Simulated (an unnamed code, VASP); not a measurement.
**Two plane-wave programs on Ta4NiO11**

```
Ta Ni O
1.0
     3.92607    0.00000    0.00000
     0.00000    3.81644    0.00000
     0.00000    0.00000   13.42061
Ta Ni O
4 1 11
Cartesian
  1.9630 0.0000 11.3605
  1.9630 0.0000 2.0602
  0.0000 0.0000 8.6271
  0.0000 0.0000 4.7935
  0.0000 0.0000 0.0000
  1.9630 0.0000 0.0000
  0.0000 1.9082 0.0000
  0.0000 0.0000 10.8431
  1.9630 1.9082 11.1355
  0.0000 0.0000 2.5775
  1.9630 1.9082 2.2851
  1.9630 0.0000 9.1025
  1.9630 0.0000 4.3181
  0.0000 0.0000 6.7103
  0.0000 1.9082 8.8062
  0.0000 1.9082 4.6144
```

Change from the starting cell: built by hand: M2O5-MO2 shear intergrowth, Ni ordered (Pmmm, No. 47).

Alike in both runs: functional PBE; k mesh 3 × 3 × 1; occupations gaussian, width 0.15 eV; collinear spin.

The unnamed code relaxed the structure, and its values are those at the end. VASP's run is a single point on that final structure, the one shown.

|  | VASP | unnamed code |
| --- | --- | --- |
| version | VASP 6.6.1 | unnamed code |
| potentials or method | VASP PAW PBE potentials, release 64 (Ta_pv, Ni, O) | scalar-relativistic, plane waves, PAW |
| plane-wave cutoff (eV) | 520 | 420 |
| valence electrons in the cell | 120 | 136 |

```csv
,VASP,unnamed code,unnamed code less VASP
gap on the k mesh at the Fermi level (eV),none,none,-
pressure (GPa),0.3,-0.2,-0.49
rms of the force components (eV/Å),0.013,0.008,-0.0050
net moment per atom (μB),0.07,0.07,0.000
size of the moment on the site where the two differ most (μB),0.47,0.48,+0.010
```

Site moments also hang on the region over which each program counts them. A gap of «none» marks a metal or a gap that the smearing closes. VASP's potentials hold 120 valence electrons a cell and the unnamed code's 136, so a difference there can come from the potentials and not from the codes.

The k mesh is coarse, so the values compare programs but aren't converged. Neither program's run includes spin-orbit coupling.

How long it took:

|  | unnamed code | VASP |
| --- | --- | --- |
| wall time | 135 s | not given |
| run on | 1 thread | 1 core |
| processor | Intel Xeon Platinum 8375C (Ice Lake) | Intel Xeon Platinum 8259CL (Skylake/Cascade Lake) |
| launch command | `dft run input.yaml --threads 1 --pin off --max-ram 2816MiB --backend cpu --events-out ev --progress --plain --runs-dir out` | `mpirun -np 1 vasp_std > vasp.out` |

Each time is that of a single run on a host shared with other jobs, which can slow it. The unnamed code's time covers its whole relaxation, of 11 steps. The unnamed code was a development build. These times show the scale of the cost.
